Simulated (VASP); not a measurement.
Set up this calculation in VASP 6.6.1, as the native input.

```yaml
Task: single point
Functional: r2SCAN
Dispersion: D3(BJ)
Potentials_or_basis: VASP PAW PBE potentials, release 64 (Mo_sv, S)
Cutoff: 520 eV
k_mesh: 9 × 9 × 2
Occupations: gaussian, width 0.1 eV
Spin: no spin polarisation
Dipole_correction: no
Further_INCAR_settings: ALGO = Normal; EDIFF = 1e-06; NBANDS = 35
```

The system is MoS2.

```xyz
6
Lattice="3.0735 0.0000 0.0000 -1.5368 2.6618 0.0000 0.0000 0.0000 11.2716" Properties=species:S:1:pos:R:3 pbc="T T T"
Mo    0.0000    1.7745    2.8179
Mo    1.5368    0.8873    8.4537
S     0.0000    1.7745    6.8947
S     1.5368    0.8873    1.2589
S     0.0000    1.7745   10.0127
S     1.5368    0.8873    4.3769
```

These files were run (other wordings do the same):

POSCAR

```
MoS2
1.0
    3.0735493679      0.0000000000      0.0000000000
   -1.5367746840      2.6617718324      0.0000000000
    0.0000000000      0.0000000000     11.2716253179
Mo S
2 4
Direct
    0.3333333333      0.6666666667      0.2500000000
    0.6666666667      0.3333333333      0.7500000000
    0.3333333333      0.6666666667      0.6116900218
    0.6666666667      0.3333333333      0.1116900218
    0.3333333333      0.6666666667      0.8883099782
    0.6666666667      0.3333333333      0.3883099782
```

INCAR.step1

```
PREC = Accurate ; ENCUT = 520
ISMEAR = 0 ; SIGMA = 0.1
LREAL = F ; LASPH = T
NELM = 100 ; NBANDS = 35
GGA = PE ; ALGO = Normal
EDIFF = 1E-4 ; LWAVE = T
LCHARG = F
```

INCAR.step2

```
PREC = Accurate ; ENCUT = 520
EDIFF = 1E-6 ; ISMEAR = 0
SIGMA = 0.1 ; LREAL = F
LASPH = T ; NELM = 100
ALGO = Normal ; ISIF = 2
LWAVE = F ; LCHARG = F
METAGGA = R2SCAN ; LMIXTAU = T
IVDW = 12 ; VDW_S6 = 1.0
VDW_S8 = 0.78981345 ; VDW_A1 = 0.49484001
VDW_A2 = 5.73083694 ; NBANDS = 35
ISTART = 1
```

KPOINTS

```
Automatic mesh
0
Gamma
  9 9 2
```

Potentials or basis: VASP PAW PBE potentials, release 64 (Mo_sv, S).

Launch:

```sh
$ cat potpaw_PBE.64/Mo_sv/POTCAR potpaw_PBE.64/S/POTCAR > POTCAR
$ cp INCAR.step1 INCAR
$ mpirun -np 1 vasp_std > vasp.out
$ cp INCAR.step2 INCAR
$ mpirun -np 1 vasp_std > vasp.out
```

It gave:

```yaml
Pressure: 13.8 GPa
Largest_force: 0.004 eV/Å
Band_gap_on_the_k_mesh: 0.53 eV (least direct gap 1.96 eV)
Dispersion_energy_per_atom: -0.235 eV
```

Caveat: the cell stands under pressure; the PAW data sets were made with another functional, which shifts forces and pressure a little.

Run time: 6.3 min on 1 thread of Oxide Virtual Turin-like Processor (shared host), peak memory 0.23 GiB.
